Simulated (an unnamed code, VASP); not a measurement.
# Two plane-wave programs on Ge

File INCAR:

```
SYSTEM = Ge
ALGO = Normal
EDIFF = 1E-7
ENCUT = 520
GGA = PE
ISIF = 2
ISMEAR = -1
LASPH = .True.
LCHARG = .True.
LELF = .True.
LREAL = .False.
LVHAR = .True.
LWAVE = .False.
NBANDS = 36
NELM = 60
PREC = Accurate
SIGMA = 0.05
```

Contents of KPOINTS:

```
k-points
0
Gamma
  7 7 7
  0 0 0
```

File POSCAR:

```
Ge
1.0
    0.0000000000      2.8467387326      5.0465259165
    2.5949453852      0.0000000000      5.0465259165
    2.5949453852      2.8467387326      0.0000000000
Ge
4
Direct
    0.7264900000      0.2735100000      0.7264900000
    0.2735100000      0.7264900000      0.2735100000
    0.2181330000      0.2181330000      0.7818670000
    0.7818670000      0.7818670000      0.2181330000
```

input.yaml

```yaml
crystal:
  lattice:
    - [0.0, 2.8467387326, 5.0465259165]
    - [2.5949453852, 0.0, 5.0465259165]
    - [2.5949453852, 2.8467387326, 0.0]
  atoms:
    - { symbol: Ge, position: [0.72649, 0.27351, 0.72649] }
    - { symbol: Ge, position: [0.27351, 0.72649, 0.27351] }
    - { symbol: Ge, position: [0.218133, 0.218133, 0.781867] }
    - { symbol: Ge, position: [0.781867, 0.781867, 0.218133] }
hamiltonian:
  xc: pbe
  pseudopotentials: { kind: paw }
kpoints:
  mp_grid: { grid: [7, 7, 7] }
scf:
  occupations: { method: fermi_dirac, width: 0.05 }
output:
  forces: true
  stress: true
  eigenvalues: true
  write_density: true
  write_potential: true
  elf: true
  volumetric_format: npy
```

Alike in both runs: task single point; functional PBE; k mesh 7 × 7 × 7; occupations fermi-dirac, width 0.05 eV; no spin polarisation.

|  | VASP | unnamed code |
| --- | --- | --- |
| version | VASP 6.6.1 | unnamed code |
| potentials or method | VASP PAW PBE potentials, release 64 (Ge_d) | unnamed-code PAW |
| plane-wave cutoff (eV) | 520 | 420 |
| valence electrons in the cell | 56 | 56 |

VASP gave:

- gap on the k mesh at the Fermi level (eV): none
- pressure (GPa): 3.0
- traceless stress, the component that is largest in VASP (GPa): 0.60
- rms of the force components (eV/Å): 0.040

Estimate the unnamed code's values.

gap on the k mesh at the Fermi level (eV): none; pressure (GPa): 3.0; traceless stress, the component that is largest in VASP (GPa): 0.60; rms of the force components (eV/Å): 0.039.

Atom by atom the forces differ by 0.001 eV/Å (rms over components). A gap of «none» marks a metal or a gap that the smearing closes. With one functional, cell and mesh, what is left measures potentials, basis and numerics.

How long it took:

- unnamed code: 10 s of wall time on 2 threads of an Intel Xeon at 2.5 GHz (Skylake/Cascade Lake), started by `dft run input.yaml --threads 2 --pin off --max-ram 5120MiB --backend cpu --events-out ev --progress --plain --runs-dir out`.

Each run was timed once on a shared host, so it is rough. A run may also have computed things that aren't shown. The unnamed code was a development build. These times show the scale of the cost.
